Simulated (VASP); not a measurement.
# Zn23CuO24 (a cell with a defect) in VASP: single point with PBE

Aim: the single point of Zn23CuO24 (a cell with a defect) with PBE.

All numbers are computed with VASP 6.6.1; they aren't measurements. Logs are shortened: lines on timing, memory, paths and dates and some standing lists are left out, and cuts for length are marked.

### 1 The cell of the first run

The cell holds a defect, 48 atoms: a = 6.499 Å, b = 9.748 Å, c = 10.411 Å, α = 90.00°, β = 90.00°, γ = 120.00°.

### 2 Single point, PBE

File INCAR:

```
PREC = Accurate
ENCUT = 520
EDIFF = 1E-6
ISMEAR = -1
SIGMA = 0.01
LREAL = Auto
LASPH = T
NELM = 60
ALGO = Normal
ISIF = 2
LWAVE = F
LCHARG = F
GGA = PE
NELECT = 432.0
NBANDS = 246
LUSENCCL = F
```

File KPOINTS:

```
regular mesh
0
Gamma
  3 2 2
```

File POSCAR:

```
Zn23CuO24
1.0
    6.4986160000      0.0000000000      0.0000000000
   -4.8739620000      8.4419498181      0.0000000000
    0.0000000000      0.0000000000     10.4114180000
Cu Zn O
1 23 24
Direct
    0.1619604606      0.2185369344      0.2491624679
    0.1666407234      0.2224025880      0.7454605112
    0.1667897931      0.5532226569      0.2498315739
    0.1667607833      0.5556560526      0.7502019129
    0.1684548447      0.8918297226      0.2491925130
    0.1671603156      0.8892228554      0.7501010323
    0.6661069625      0.2214754671      0.2487368449
    0.6667723264      0.2221276407      0.7493225039
    0.6647973473      0.5541938778      0.2496567136
    0.6671160082      0.5558274101      0.7499394637
    0.6669216502      0.8892502121      0.2487038027
    0.6664228574      0.8888349979      0.7499611441
    0.3328916490      0.1123550983      0.0005556511
    0.3328797086      0.1120216409      0.4977145551
    0.3316445336      0.4421305493      0.0012967097
    0.3336812121      0.4444824235      0.4981170272
    0.3335973380      0.7780369202      0.0019273018
    0.3332407256      0.7779774739      0.4991928725
    0.8354071190      0.1120634065      0.0006145617
    0.8346024081      0.1114534286      0.4974103018
    0.8336068008      0.4443000510      0.0003770720
    0.8329331184      0.4438713831      0.4990474214
    0.8329173044      0.7772936718      0.0009560279
    0.8342964491      0.7787713063      0.4991101905
    0.3381866529      0.1090060179      0.1877368516
    0.3342959492      0.1103610082      0.6898271500
    0.3397704207      0.4518290132      0.1883057640
    0.3350659193      0.4465520106      0.6902483674
    0.3306739999      0.7763737244      0.1915759305
    0.3330625056      0.7776887786      0.6898667577
    0.8224584067      0.1069040566      0.1878025242
    0.8309962894      0.1099965253      0.6896024678
    0.8337116569      0.4447147525      0.1905291090
    0.8336877585      0.4447649783      0.6897122704
    0.8347398655      0.7780251773      0.1909074702
    0.8338390345      0.7781230530      0.6898432014
    0.1673020577      0.2232608363      0.4485145422
    0.1663501730      0.2220509512      0.9359138111
    0.1663882731      0.5560463383      0.4409128803
    0.1668035208      0.5559066280      0.9400452012
    0.1671520350      0.8889382468      0.4404921959
    0.1662017457      0.8884396459      0.9399839816
    0.6667143230      0.2222569436      0.4400601011
    0.6674165992      0.2229667294      0.9389969996
    0.6684880083      0.5566681885      0.4407437690
    0.6671006911      0.5553872778      0.9398485719
    0.6656881922      0.8882007292      0.4401480691
    0.6663034823      0.8882006200      0.9399118359
```

Potentials or basis: VASP PAW PBE potentials, release 64 (Cu, Zn, O).

Started as:

```sh
$ cat potpaw_PBE.64/Cu/POTCAR potpaw_PBE.64/Zn/POTCAR potpaw_PBE.64/O/POTCAR > POTCAR
$ mpirun -np 1 vasp_std > vasp.out
```

OUTCAR:

```text
PREC = Accurate
   ENCUT = 520
   EDIFF = 1E-6
   ISMEAR = -1
   LREAL = Auto
   LASPH = T
   NELM = 60
   ISIF = 2
   GGA = PE
   NELECT = 432.0

 ion  position               nearest neighbor table
   1  0.162  0.219  0.249-  31 2.01  25 2.02  27 2.07  37 2.08
   2  0.167  0.222  0.745-  26 1.98  32 1.98  28 1.98  38 1.98
   3  0.167  0.553  0.250-  27 1.94  33 1.97  29 1.98  39 1.99
   4  0.167  0.556  0.750-  28 1.97  40 1.98  30 1.98  34 1.98
   5  0.168  0.892  0.249-  25 1.94  35 1.97  29 1.98  41 1.99
   6  0.167  0.889  0.750-  26 1.97  42 1.98  30 1.98  36 1.98
[... 40 lines left out ...]
  47  0.666  0.888  0.440-  18 1.97  24 1.97  20 1.98  11 1.99
  48  0.666  0.888  0.940-  12 1.98  23 1.98  17 1.98  19 1.99

  LATTYP: Found a simple monoclinic cell.
 ALAT       =     6.4986160000
 B/A-ratio  =     1.6020977390
 C/A-ratio  =     1.3228756555
 COS(beta)  =    -0.1889822365

  Lattice vectors:

 A1 = (   6.4986160000,   0.0000000000,   0.0000000000)
 A2 = (   0.0000000000,   0.0000000000,  10.4114180000)
 A3 = (  -1.6246540000,  -8.4419498181,   0.0000000000)

Analysis of symmetry for initial positions (statically):
=====================================================================
 Subroutine PRICEL returns:
 Original cell was already a primitive cell.

 Routine SETGRP: Setting up the symmetry group for a
 simple monoclinic supercell.

 Subroutine GETGRP returns: Found  1 space group operations
 (whereof  1 operations were pure point group operations)
 out of a pool of  4 trial point group operations.

The static configuration has the point symmetry C_1 .

Analysis of symmetry for dynamics (positions and initial velocities):
=====================================================================
 Subroutine PRICEL returns:
 Original cell was already a primitive cell.

 Routine SETGRP: Setting up the symmetry group for a
 simple monoclinic supercell.

 Subroutine GETGRP returns: Found  1 space group operations
 (whereof  1 operations were pure point group operations)
 out of a pool of  4 trial point group operations.

The dynamic configuration has the point symmetry C_1 .

 Subroutine INISYM returns: Found  1 space group operations
 (whereof  1 operations are pure point group operations),
 and found     1 'primitive' translations

----------------------------------------------------------------------------------------

                                     Primitive cell

  volume of cell :     571.1807

  direct lattice vectors                    reciprocal lattice vectors
     6.498616000  0.000000000  0.000000000     0.153878918  0.088842035 -0.000000000
    -4.873962000  8.441949818  0.000000000     0.000000000  0.118456046  0.000000000
     0.000000000  0.000000000 10.411418000     0.000000000 -0.000000000  0.096048396

  length of vectors
     6.498616000  9.747924000 10.411418000     0.177684070  0.118456046  0.096048396

  position of ions in fractional coordinates (direct lattice)
     0.161960461  0.218536934  0.249162468
     0.166640723  0.222402588  0.745460511
     0.166789793  0.553222657  0.249831574
     0.166760783  0.555656053  0.750201913
     0.168454845  0.891829723  0.249192513
     0.167160316  0.889222855  0.750101032
[... 40 lines left out ...]
     0.665688192  0.888200729  0.440148069
     0.666303482  0.888200620  0.939911836

  ion indices of the primitive-cell ions
   primitive index   ion index
                 1           1
                 2           2
                 3           3
                 4           4
                 5           5
                 6           6
[... 40 lines left out ...]
                47          47
                48          48

----------------------------------------------------------------------------------------

 KPOINTS: regular mesh

Automatic generation of k-mesh.
 Grid dimensions read from file:
 generate k-points for:    3    2    2

 Generating k-lattice:

  Cartesian coordinates                     Fractional coordinates (reciprocal lattice)
     0.051292973  0.029614012 -0.000000000     0.333333333 -0.000000000  0.000000000
     0.000000000  0.059228023  0.000000000     0.000000000  0.500000000  0.000000000
     0.000000000 -0.000000000  0.048024198     0.000000000  0.000000000  0.500000000

  Length of vectors
     0.059228023  0.059228023  0.048024198

  Shift w.r.t. Gamma in fractional coordinates (k-lattice)
     0.000000000  0.000000000  0.000000000

 -----------------------------------------------------------------------------
|                                                                             |
|           W    W    AA    RRRRR   N    N  II  N    N   GGGG   !!!           |
|           W    W   A  A   R    R  NN   N  II  NN   N  G    G  !!!           |
|           W    W  A    A  R    R  N N  N  II  N N  N  G       !!!           |
|           W WW W  AAAAAA  RRRRR   N  N N  II  N  N N  G  GGG   !            |
|           WW  WW  A    A  R   R   N   NN  II  N   NN  G    G                |
|           W    W  A    A  R    R  N    N  II  N    N   GGGG   !!!           |
|                                                                             |
|     Your reciprocal lattice and k-lattice belong to different lattice       |
|     classes:                                                                |
|                                                                             |
|        The reciprocal lattice is simple monoclinic,                         |
|        whereas your k-lattice is hexagonal.                                 |
|                                                                             |
|     Results are often still useful ...                                      |
|                                                                             |
 -----------------------------------------------------------------------------

 Subroutine IBZKPT returns following result:
 ===========================================

 Found      8 irreducible k-points:

 Following reciprocal coordinates:
            Coordinates               Weight
  0.000000  0.000000  0.000000      1.000000
  0.333333  0.000000  0.000000      2.000000
  0.000000  0.500000  0.000000      1.000000
  0.333333  0.500000  0.000000      2.000000
  0.000000  0.000000  0.500000      1.000000
  0.333333  0.000000  0.500000      2.000000
  0.000000  0.500000  0.500000      1.000000
  0.333333  0.500000  0.500000      2.000000
   k-points           NKPTS =      8   k-points in BZ     NKDIM =      8   number of bands    NBANDS=    246
   number of dos      NEDOS =    301   number of ions     NIONS =     48
   total plane-waves  NPLWV = 276480
   dimension x,y,z NGX =    48 NGY =   72 NGZ =   80
   dimension x,y,z NGXF=    96 NGYF=  144 NGZF=  160
   ions per type =               1  23  24
   NGX,Y,Z   is equivalent  to a cutoff of  12.28, 12.28, 12.77 a.u.
   NGXF,Y,Z  is equivalent  to a cutoff of  24.56, 24.56, 25.55 a.u.
 SYSTEM =  unknown system
   PREC   = accura    normal or accurate (medium, high low for compatibility)
   ISTART =      0    job   : 0-new  1-cont  2-samecut
   ICHARG =      2    charge: 1-file 2-atom 10-const
   ISPIN  =      1    spin polarized calculation?
   LNONCOLLINEAR =      F non collinear calculations
   LSORBIT =      F    spin-orbit coupling
   LASPH  =      T    aspherical Exc in radial PAW
   ENCUT  =  520.0 eV  38.22 Ry    6.18 a.u.  12.08 18.12 19.36*2*pi/ulx,y,z
   NELM   =     60;   NELMIN=  2; NELMDL= -5     # of ELM steps
   EDIFF  = 0.1E-05   stopping-criterion for ELM
   LREAL  =      T    real-space projection
   EDIFFG = 0.1E-04   stopping-criterion for IOM
   NSW    =      0    number of steps for IOM
[... 5 lines left out ...]
   TEBEG  =    0.0;   TEEND  =   0.0 temperature during run
   PSTRESS=    0.0 pullay stress
   NELECT =     432.0000    total number of electrons
   NUPDOWN=      -1.0000    fix difference up-down
   EMIN   =  10.00;   EMAX   =-10.00  energy-range for DOS
   EFERMI =   0.00;   METHOD = LEGACY
   ISMEAR =    -1;   SIGMA  =   0.01  broadening in eV -4-tet -1-fermi 0-gaus
   EFERMI_NEDOS =   21; number of points for ismear=-14 and -15
   IALGO  =     38    algorithm
   IMIX   =      4    mixing-type and parameters
     AMIX     =   0.40;   BMIX     =  1.00
     AMIX_MAG =   1.60;   BMIX_MAG =  1.00
  volume/ion in A,a.u.               =      11.90        80.30
  Fermi-wavevector in a.u.,A,eV,Ry     =   1.491574  2.818667 30.270160  2.224794
  Thomas-Fermi vector in A             =   2.604212
   LORBIT       =      0    0 simple, 1 ext, 2 COOP (PROOUT), +10 PAW based schemes
   GGA     = PE    functional components
   LHFCALC =     F    Hartree Fock is set to
   AEXX    =    0.0000 exact exchange contribution
   IVDW    =     0    specifies the selected vdW correction
   LEPSILON=     F    determine dielectric tensor
   LRPA    =     F    only Hartree local field effects (RPA)
 non-spin polarized calculation
  energy-cutoff  :      520.00
  volume of cell :      571.18
 maximum number of plane-waves:     15404
   NGX = 25   NGY = 37   NGZ = 39

 number of electron     432.0000271 magnetization

 Free energy of the ion-electron system (eV)
  ---------------------------------------------------
  ext. energy  EPLUGINS =         0.00000000
  ---------------------------------------------------
  free energy    TOTEN  =      -211.67855402 eV

  energy without entropy =     -211.67470780  energy(sigma->0) =     -211.67663091

 E-fermi :   2.9281     XC(G=0): -10.9428

 val. band max:        2.9202963837   @ k =   0.0000   0.0000   0.0000
 cond. band min:       3.2252277759   @ k =   0.0000   0.0000   0.5000
 fundamental gap:      0.3049313922
 Fermi energy:         2.9280512061

 k-point     1 :       0.0000    0.0000    0.0000
  band No.  band energies     occupation
      1     -16.8410      2.00000
      2     -16.4995      2.00000
      3     -16.4521      2.00000
      4     -16.3909      2.00000
      5     -16.3460      2.00000
      6     -16.2070      2.00000
[... 1837 lines left out ...]
    227       7.0997      0.00000
    228       7.1368      0.00000
 [bands above 228 left out]

------------------------ aborting loop because EDIFF is reached ----------------------------------------

  FORCE on cell =-STRESS in cart. coord.  units (eV):
  Direction    XX          YY          ZZ          XY          YZ          ZX
  --------------------------------------------------------------------------------------
  -------------------------------------------------------------------------------------
  Total       29.1012616     29.0646959     31.7225149      0.0780609      0.1287583      0.0017322
  in kB       81.6298269     81.5272589     88.9825133      0.2189630      0.3611706      0.0048590
  external PRESSURE =      84.0465330 kB  Pullay stress =       0.0000000 kB

 VOLUME and BASIS-vectors are now :
 -----------------------------------------------------------------------------
  energy-cutoff  :      520.00
  volume of cell :      571.18
      direct lattice vectors                 reciprocal lattice vectors
     6.498616000  0.000000000  0.000000000     0.153878918  0.088842035 -0.000000000
    -4.873962000  8.441949818  0.000000000     0.000000000  0.118456046  0.000000000
     0.000000000  0.000000000 10.411418000     0.000000000 -0.000000000  0.096048396

 POSITION                                       TOTAL-FORCE (eV/Angst)
 -----------------------------------------------------------------------------------
     -0.01262      1.84488      2.59413        -0.006209     -0.010984      0.013854
     -0.00105      1.87751      7.76130         0.000017      0.000608      0.007976
     -1.61248      4.67028      2.60110        -0.005694      0.005796      0.001172
     -1.62453      4.69082      7.81067        -0.001942      0.001412      0.008414
     -3.25202      7.52878      2.59445        -0.005338     -0.006126      0.004984
     -3.24773      7.50677      7.80962        -0.000476     -0.000629      0.006130
[... 40 lines left out ...]
     -0.00300      7.49815      4.58257         0.001418      0.001071     -0.002790
      0.00099      7.49815      9.78582         0.000282      0.002519     -0.009473
 -----------------------------------------------------------------------------------
    total drift:                               -0.004130     -0.000346     -0.104850

  FREE ENERGIE OF THE ION-ELECTRON SYSTEM (eV)
  ---------------------------------------------------
  free  energy   TOTEN  =      -211.6785540228 eV

  energy  without entropy=     -211.6747078041  energy(sigma->0) =     -211.67663091
```

Run time: 2.6 min. Hardware: 1 × NVIDIA H100 80GB with 1 thread of Intel Xeon 8481C, shared host; peak memory 1.8 GiB.

Results:

* Free energy: -211.6786 eV
* Largest force: 0.057 eV/Å

Forces on the atoms (eV/Å):
```
Cu  -0.006 -0.011  0.014
Zn   0.000  0.001  0.008
Zn  -0.006  0.006  0.001
Zn  -0.002  0.001  0.008
Zn  -0.005 -0.006  0.005
Zn   0.000 -0.001  0.006
Zn   0.002  0.015  0.006
Zn   0.000  0.003  0.004
Zn   0.007  0.011 -0.001
Zn   0.002  0.001  0.006
Zn   0.007 -0.007  0.005
Zn   0.001  0.000  0.005
Zn  -0.004  0.002 -0.003
Zn   0.009 -0.006  0.006
Zn   0.000  0.000 -0.002
Zn   0.001  0.011  0.007
Zn   0.000 -0.001  0.000
Zn   0.001  0.001  0.005
Zn   0.006  0.003 -0.003
Zn  -0.008 -0.006  0.003
Zn  -0.001 -0.003  0.004
Zn  -0.001 -0.002  0.002
Zn   0.000  0.002  0.002
Zn  -0.001  0.001  0.003
O   -0.036  0.024  0.009
O    0.000 -0.002 -0.008
O    0.001 -0.054  0.019
O    0.000  0.002 -0.007
O   -0.002 -0.009  0.004
O    0.002 -0.001 -0.003
O    0.030  0.022  0.008
O    0.001  0.000 -0.008
O    0.000  0.005 -0.001
O   -0.001 -0.002 -0.003
O    0.002 -0.007  0.005
O   -0.002 -0.005 -0.004
O    0.003  0.003 -0.048
O    0.001  0.003  0.000
O   -0.001  0.002  0.002
O    0.008 -0.005 -0.009
O    0.000  0.000 -0.004
O    0.000  0.003 -0.010
O    0.001  0.004 -0.004
O   -0.002 -0.001 -0.008
O    0.001  0.002  0.001
O   -0.010 -0.002 -0.008
O    0.001  0.001 -0.003
O    0.000  0.003 -0.009
```

Caveat: the k points lie up to 0.37 Å⁻¹ apart; the cell carries a net charge on a neutralising background, which shifts energy and pressure; the cell is charged against a uniform background, so pressure and absolute levels hang on convention; semilocal functionals often make such compounds metallic where correlation or magnetic order opens a gap, which also shifts bond lengths.
